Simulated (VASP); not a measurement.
The system is BaZrO3.

```
CELL_PARAMETERS angstrom
4.19134 0.00000 0.00000
0.00000 4.19134 0.00000
0.00000 0.00000 4.19134
ATOMIC_POSITIONS crystal
Ba 0.00000 0.00000 0.00000
Zr 0.50000 0.50000 0.50000
O 0.00000 0.50000 0.50000
O 0.50000 0.00000 0.50000
O 0.50000 0.50000 0.00000
```

Base run:

```yaml
Program: VASP 6.6.1
Functional: LDA
Potentials_or_basis: VASP PAW LDA potentials, release 64 (Ba_sv, Zr_sv, O)
Cutoff: 600 eV
k_mesh: 4 × 4 × 4
Occupations: gaussian, width 0.01 eV
Spin: no spin polarisation
```

Its results: band gap on the k mesh 3.06 eV (least direct gap 3.28 eV); pressure -4.0 GPa.

Problem. The run is repeated on the same cell with these changes: k mesh from 4 × 4 × 4 to 5 × 5 × 5. What comes out?

Solution. Band gap on the k mesh 3.18 eV (least direct gap 3.29 eV); pressure -4.0 GPa.

Caveats: the cell stands under tension; spin-orbit coupling is left out, which moves the levels of the heavy elements; an odd mesh through Γ misses points on the zone boundary, where band edges can lie (at least some runs).

Time and hardware: of two timed runs behind this (LDA single point; inputs of 5 atoms), the shorter took 32 s of wall time and the longer 43 s, on one MPI rank of Intel Xeon 8481C. Launch command: `mpirun -np 1 vasp_std > vasp.out`. The hosts were shared with other jobs.
